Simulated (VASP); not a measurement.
# Cr (I4/mmm) in VASP: a series of runs

Cr is run at these levels: PBEsol; tasks: single point.

Everything below comes from runs of VASP 6.6.1. Logs are shortened: lines on timing, memory, paths and dates and some standing lists are left out, and cuts for length are marked.

### Step 1. The cell of the first run

It takes space group I4/mmm (No. 139, tetragonal). The conventional cell has a = 2.884 Å, b = 2.884 Å, c = 2.668 Å, α = 90.00°, β = 90.00°, γ = 90.00°. Cr (site symmetry 4/mmm) has 14 Cr at 2.44 to 2.88 Å within 3.2 Å.

### Step 2. Single point, PBEsol (strain -0.0750 x Voigt [1, 0, 0, 0, 0, 0])

INCAR

```
PREC     = Accurate       # precision mode
ENCUT    = 520            # plane-wave cutoff, eV
EDIFF    = 1E-7           # SCF threshold, eV
ISMEAR   = 0              # smearing method
SIGMA    = 0.15           # smearing width, eV
LREAL    = False          # projectors in reciprocal space
LASPH    = True           # aspherical terms in the spheres
NELM     = 60             # most SCF steps
ALGO     = Fast           # electronic algorithm
ISIF     = 2              # what is computed and relaxed
LWAVE    = False          # write WAVECAR
LCHARG   = False          # write CHGCAR
GGA      = PS             # functional
NBANDS   = 12             # bands
```

KPOINTS

```
Automatic mesh
0
Gamma
  24 24 24
```

POSCAR

```
Cr
1.0
   -1.3338037500      1.4419500000      1.4419500000
    1.3338037500     -1.4419500000      1.4419500000
    1.3338037500      1.4419500000     -1.4419500000
Cr
1
Direct
    0.0000000000      0.0000000000      0.0000000000
```

Potentials or basis: VASP PAW PBE potentials, release 64 (Cr_pv).

Command:

```console
$ cat potpaw_PBE.64/Cr_pv/POTCAR > POTCAR
$ mpirun -np 1 vasp_std > vasp.out
```

OUTCAR:

```text
PREC = Accurate
   ENCUT = 520
   EDIFF = 1E-7
   ISMEAR = 0
   LREAL = False
   LASPH = True
   NELM = 60
   ISIF = 2
   GGA = PS

 ion  position               nearest neighbor table
   1  0.000  0.000  0.000-

  LATTYP: Found a body centered tetragonal cell.
 ALAT       =     2.8839000000
 C/A-ratio  =     0.9250000000

  Lattice vectors:

 A1 = (  -1.3338037500,   1.4419500000,  -1.4419500000)
 A2 = (  -1.3338037500,  -1.4419500000,   1.4419500000)
 A3 = (   1.3338037500,   1.4419500000,   1.4419500000)

Analysis of symmetry for initial positions (statically):
=====================================================================
 Subroutine PRICEL returns:
 Original cell was already a primitive cell.

 Routine SETGRP: Setting up the symmetry group for a
 body centered tetragonal supercell.

 Subroutine GETGRP returns: Found 16 space group operations
 (whereof 16 operations were pure point group operations)
 out of a pool of 16 trial point group operations.

The static configuration has the point symmetry D_4h.

Analysis of symmetry for dynamics (positions and initial velocities):
=====================================================================
 Subroutine PRICEL returns:
 Original cell was already a primitive cell.

 Routine SETGRP: Setting up the symmetry group for a
 body centered tetragonal supercell.

 Subroutine GETGRP returns: Found 16 space group operations
 (whereof 16 operations were pure point group operations)
 out of a pool of 16 trial point group operations.

The dynamic configuration has the point symmetry D_4h.

 Subroutine INISYM returns: Found 16 space group operations
 (whereof 16 operations are pure point group operations),
 and found     1 'primitive' translations

----------------------------------------------------------------------------------------

                                     Primitive cell

  volume of cell :      11.0931

  direct lattice vectors                    reciprocal lattice vectors
    -1.333803750  1.441950000  1.441950000     0.000000000  0.346752661  0.346752661
     1.333803750 -1.441950000  1.441950000     0.374867742  0.000000000  0.346752661
     1.333803750  1.441950000 -1.441950000     0.374867742  0.346752661  0.000000000

  length of vectors
     2.436692851  2.436692851  2.436692851     0.490382316  0.510649814  0.510649814

  position of ions in fractional coordinates (direct lattice)
     0.000000000  0.000000000  0.000000000

  ion indices of the primitive-cell ions
   primitive index   ion index
                 1           1

----------------------------------------------------------------------------------------

 KPOINTS: Automatic mesh

Automatic generation of k-mesh.
 Grid dimensions read from file:
 generate k-points for:   24   24   24

 Generating k-lattice:

  Cartesian coordinates                     Fractional coordinates (reciprocal lattice)
     0.000000000  0.014448028  0.014448028     0.041666667  0.000000000  0.000000000
     0.015619489  0.000000000  0.014448028    -0.000000000  0.041666667  0.000000000
     0.015619489  0.014448028  0.000000000    -0.000000000  0.000000000  0.041666667

  Length of vectors
     0.020432597  0.021277076  0.021277076

  Shift w.r.t. Gamma in fractional coordinates (k-lattice)
     0.000000000  0.000000000  0.000000000

 Subroutine IBZKPT returns following result:
 ===========================================

 Found   1063 irreducible k-points:

 Following reciprocal coordinates:
            Coordinates               Weight
  0.000000  0.000000  0.000000      1.000000
  0.041667  0.000000  0.000000      4.000000
  0.083333  0.000000  0.000000      4.000000
  0.125000  0.000000  0.000000      4.000000
  0.166667  0.000000  0.000000      4.000000
  0.208333  0.000000  0.000000      4.000000
[... 16 lines left out ...]
  0.375000  0.041667  0.000000     16.000000
  0.416667  0.041667  0.000000     16.000000
 [... further k-points ...]
   k-points           NKPTS =   1063   k-points in BZ     NKDIM =   1063   number of bands    NBANDS=     12
   number of dos      NEDOS =    301   number of ions     NIONS =      1
   total plane-waves  NPLWV =   5832
   dimension x,y,z NGX =    18 NGY =   18 NGZ =   18
   dimension x,y,z NGXF=    36 NGYF=   36 NGZF=   36
   ions per type =               1
   NGX,Y,Z   is equivalent  to a cutoff of  12.28, 12.28, 12.28 a.u.
   NGXF,Y,Z  is equivalent  to a cutoff of  24.56, 24.56, 24.56 a.u.
 SYSTEM =  unknown system
   PREC   = accura    normal or accurate (medium, high low for compatibility)
   ISTART =      0    job   : 0-new  1-cont  2-samecut
   ICHARG =      2    charge: 1-file 2-atom 10-const
   ISPIN  =      1    spin polarized calculation?
   LNONCOLLINEAR =      F non collinear calculations
   LSORBIT =      F    spin-orbit coupling
   LASPH  =      T    aspherical Exc in radial PAW
   ENCUT  =  520.0 eV  38.22 Ry    6.18 a.u.   4.53  4.53  4.53*2*pi/ulx,y,z
   NELM   =     60;   NELMIN=  2; NELMDL= -5     # of ELM steps
   EDIFF  = 0.1E-06   stopping-criterion for ELM
   LREAL  =      F    real-space projection
   EDIFFG = 0.1E-05   stopping-criterion for IOM
   NSW    =      0    number of steps for IOM
   IBRION =     -1    ionic relax: 0-MD 1-quasi-New 2-CG
   NFREE  =      0    steps in history (QN), initial steepest desc. (CG)
   ISIF   =      2    stress and relaxation
   ISYM   =      2    0-nonsym 1-usesym 2-fastsym
   POTIM  = 0.5000    time-step for ionic-motion
   TEBEG  =    0.0;   TEEND  =   0.0 temperature during run
   PSTRESS=    0.0 pullay stress
   NELECT =      12.0000    total number of electrons
   NUPDOWN=      -1.0000    fix difference up-down
   EMIN   =  10.00;   EMAX   =-10.00  energy-range for DOS
   EFERMI =   0.00;   METHOD = LEGACY
   ISMEAR =     0;   SIGMA  =   0.15  broadening in eV -4-tet -1-fermi 0-gaus
   EFERMI_NEDOS =   21; number of points for ismear=-14 and -15
   IALGO  =     68    algorithm
   IMIX   =      4    mixing-type and parameters
     AMIX     =   0.40;   BMIX     =  1.00
     AMIX_MAG =   1.60;   BMIX_MAG =  1.00
  volume/ion in A,a.u.               =      11.09        74.86
  Fermi-wavevector in a.u.,A,eV,Ry     =   1.680549  3.175777 38.426178  2.824244
  Thomas-Fermi vector in A             =   2.764264
   LORBIT       =      0    0 simple, 1 ext, 2 COOP (PROOUT), +10 PAW based schemes
   GGA     = PS    functional components
   LHFCALC =     F    Hartree Fock is set to
   AEXX    =    0.0000 exact exchange contribution
   IVDW    =     0    specifies the selected vdW correction
   LEPSILON=     F    determine dielectric tensor
   LRPA    =     F    only Hartree local field effects (RPA)
 non-spin polarized calculation
 RMM-DIIS sequential band-by-band and
 Gauss-broadening in eV      SIGMA  =   0.15
  energy-cutoff  :      520.00
  volume of cell :       11.09
 maximum number of plane-waves:       313
   NGX =  9   NGY =  9   NGZ =  9

 number of electron      12.0000000 magnetization

 Free energy of the ion-electron system (eV)
  ---------------------------------------------------
  ext. energy  EPLUGINS =         0.00000000
  ---------------------------------------------------
  free energy    TOTEN  =       -10.19199850 eV

  energy without entropy =      -10.18356032  energy(sigma->0) =      -10.18777941

 E-fermi :  11.4212     XC(G=0): -14.0708

 val. band max:       11.4202464070   @ k =   0.1667  -0.1250   0.1250
 cond. band min:      11.4240876560   @ k =   0.4583  -0.0417   0.0417
 fundamental gap:      0.0038412490
 Fermi energy:        11.4211728268

 k-point     1 :       0.0000    0.0000    0.0000
  band No.  band energies     occupation
      1     -31.1154      2.00000
      2     -31.1154      2.00000
      3     -31.0619      2.00000
      4       3.3860      2.00000
      5      10.0149      2.00000
      6      10.7372      2.00000
      7      10.7372      2.00000
      8      12.1627      0.00000
      9      12.9184      0.00000
     10      18.5408      0.00000
     11      33.4250      0.00000
     12      33.4250      0.00000

 k-point     2 :       0.0417    0.0000    0.0000
  band No.  band energies     occupation
      1     -31.1343      2.00000
      2     -31.1149      2.00000
      3     -31.0668      2.00000
      4       3.4616      2.00000
      5      10.0174      2.00000
      6      10.7118      2.00000
      7      10.7885      2.00000
      8      12.1267      0.00000
      9      12.9120      0.00000
     10      18.5408      0.00000
     11      33.2678      0.00000
     12      33.4398      0.00000

 k-point     3 :       0.0833    0.0000    0.0000
  band No.  band energies     occupation
      1     -31.1896      2.00000
      2     -31.1135      2.00000
      3     -31.0811      2.00000
      4       3.6847      2.00000
      5      10.0206      2.00000
      6      10.6378      2.00000
      7      10.9405      1.99999
      8      12.0304      0.00000
      9      12.8939      0.00000
     10      18.5408      0.00000
     11      32.7834      0.00000
     12      33.4556      0.00000

 k-point     4 :       0.1250    0.0000    0.0000
  band No.  band energies     occupation
      1     -31.2769      2.00000
      2     -31.1113      2.00000
      3     -31.1040      2.00000
      4       4.0437      2.00000
      5      10.0126      2.00000
      6      10.5219      2.00000
      7      11.1872      1.97262
      8      11.9072      0.00000
      9      12.8670      0.00000
     10      18.5408      0.00000
     11      31.9610      0.00000
     12      33.3929      0.00000

 k-point     5 :       0.1667    0.0000    0.0000
  band No.  band energies     occupation
      1     -31.3897      2.00000
      2     -31.1336      2.00000
      3     -31.1084      2.00000
      4       4.5173      2.00000
      5       9.9812      2.00000
      6      10.3742      2.00000
      7      11.5184      0.35945
      8      11.8023      0.00033
      9      12.8355      0.00000
     10      18.5408      0.00000
     11      30.8324      0.00000
     12      33.1533      0.00000
[... 228 lines left out ...]
      1     -31.8572      2.00000
      2     -31.2633      2.00000
      3     -31.1034      2.00000
      4       6.4299      2.00000
      5       9.7727      2.00000
      6      10.0461      2.00000
      7      11.8863      0.00001
      8      12.7663      0.00000
      9      13.1613      0.00000
     10      18.5404      0.00000
     11      25.7230      0.00000
     12      31.0322      0.00000

 k-point    22 :       0.3333    0.0417   -0.0000
  band No.  band energies     occupation
      1     -31.9717      2.00000
      2     -31.2959      2.00000
      3     -31.1004      2.00000
      4       6.7127      2.00000
      5       9.6316      2.00000
      6      10.4181      2.00000
      7      11.9892      0.00000
      8      12.7667      0.00000
      9      13.6290      0.00000
     10      18.5402      0.00000
     11      24.2691      0.00000
     12      30.4718      0.00000

 k-point    23 :       0.3750    0.0417    0.0000
  band No.  band energies     occupation
      1     -32.0644      2.00000
      2     -31.3224      2.00000
      3     -31.0979      2.00000
      4       6.8361      2.00000
      5       9.5188      2.00000
      6      10.9360      2.00000
      7      12.0790      0.00000
      8      12.7867      0.00000
      9      14.0407      0.00000
     10      18.5398      0.00000
     11      22.9767      0.00000
     12      30.0213      0.00000

 k-point    24 :       0.4167    0.0417    0.0000
  band No.  band energies     occupation
      1     -32.1295      2.00000
      2     -31.3411      2.00000
      3     -31.0962      2.00000
      4       6.8689      2.00000
      5       9.4403      2.00000
      6      11.4441      0.82875
      7      12.1246      0.00000
      8      12.8355      0.00000
      9      14.3567      0.00000
     10      18.5393      0.00000
     11      21.9652      0.00000
     12      29.7075      0.00000

 [... further k-points ...]

------------------------ aborting loop because EDIFF is reached ----------------------------------------

  FORCE on cell =-STRESS in cart. coord.  units (eV):
  Direction    XX          YY          ZZ          XY          YZ          ZX
  --------------------------------------------------------------------------------------
  -------------------------------------------------------------------------------------
  Total        1.5237484     -0.5505097     -0.5505097     -0.0000000      0.0000000      0.0000000
  in kB      220.0754048    -79.5102775    -79.5102775     -0.0000000      0.0000000      0.0000000
  external PRESSURE =      20.3516166 kB  Pullay stress =       0.0000000 kB

 VOLUME and BASIS-vectors are now :
 -----------------------------------------------------------------------------
  energy-cutoff  :      520.00
  volume of cell :       11.09
      direct lattice vectors                 reciprocal lattice vectors
    -1.333803750  1.441950000  1.441950000     0.000000000  0.346752661  0.346752661
     1.333803750 -1.441950000  1.441950000     0.374867742  0.000000000  0.346752661
     1.333803750  1.441950000 -1.441950000     0.374867742  0.346752661  0.000000000

 POSITION                                       TOTAL-FORCE (eV/Angst)
 -----------------------------------------------------------------------------------
      0.00000      0.00000      0.00000         0.000000     -0.000000      0.000000
 -----------------------------------------------------------------------------------
    total drift:                                0.000000      0.000000      0.000000

  FREE ENERGIE OF THE ION-ELECTRON SYSTEM (eV)
  ---------------------------------------------------
  free  energy   TOTEN  =       -10.1919984966 eV

  energy  without entropy=      -10.1835603235  energy(sigma->0) =      -10.18777941
```

It took 65 s on 1 thread of Intel Xeon 6975P-C (Granite Rapids), shared host; peak memory 0.23 GiB.

What came out:

```yaml
Free_energy: -10.1920 eV
Pressure: 2.0 GPa
Band_gap_on_the_k_mesh: zero (band 6 reaches 13.99 eV, above the bottom of band 7 at 10.50 eV)
```

Stress tensor (GPa, compression positive):
```
22.01  0.00  0.00
 0.00 -7.95  0.00
 0.00  0.00 -7.95
```

Caveat: the cell differs from its parent crystal (strain -0.0750 x Voigt [1, 0, 0, 0, 0, 0]); the PAW data sets were made with another functional, which shifts forces and pressure a little; the run has no spin polarisation. Spin polarisation is off, so any magnetic state and its effect on volume and gap are missing.

### Step 3. Single point, PBEsol (strain +0.0750 x Voigt [1, 0, 0, 0, 0, 0])

INCAR

```
PREC = Accurate
ENCUT = 520
EDIFF = 1E-6
ISMEAR = 0
SIGMA = 0.15
LREAL = False
LASPH = True
NELM = 80
ALGO = Fast
ISIF = 2
LWAVE = False
LCHARG = False
GGA = PS
NBANDS = 12
```

KPOINTS is that of step 2.

POSCAR

```
Cr
1.0
   -1.5500962500      1.4419500000      1.4419500000
    1.5500962500     -1.4419500000      1.4419500000
    1.5500962500      1.4419500000     -1.4419500000
Cr
1
Direct
    0.0000000000      0.0000000000      0.0000000000
```

Potentials or basis: VASP PAW PBE potentials, release 64 (Cr_pv).

Command:

```console
$ cat potpaw_PBE.64/Cr_pv/POTCAR > POTCAR
$ mpirun -np 1 vasp_std > vasp.out
```

It took 66 s on 1 thread of Intel Xeon 6975P-C (Granite Rapids), shared host; peak memory 0.26 GiB.

The run converged. Its results:

```yaml
Free_energy: -10.0209 eV
Pressure: -29.7 GPa
Band_gap_on_the_k_mesh: zero (band 6 reaches 11.37 eV, above the bottom of band 7 at 8.81 eV)
```

Stress tensor (GPa, compression positive):
```
-41.47   0.00   0.00
  0.00 -23.85   0.00
  0.00   0.00 -23.85
```

Levels at points of the mesh, in eV from the Fermi level:
```
           k point  band 4  band 5  band 6  band 7  band 8  band 9
(0.00, 0.00, 0.00)   -7.46   -0.91   -0.91   -0.43    0.69    1.18
(0.50, 0.00, 0.00)   -3.95   -2.48    1.29    1.30    1.44    2.49
(0.00, 0.50, 0.00)   -3.91   -1.88    0.62    0.71    1.32    2.40
(0.50, 0.50, 0.50)   -3.80   -3.60    2.04    2.16    2.16    7.04
```

Caveat: the cell differs from its parent crystal (strain +0.0750 x Voigt [1, 0, 0, 0, 0, 0]); the PAW data sets were made with another functional, which shifts forces and pressure a little; the run has no spin polarisation. Spin polarisation is off, so any magnetic state and its effect on volume and gap are missing.
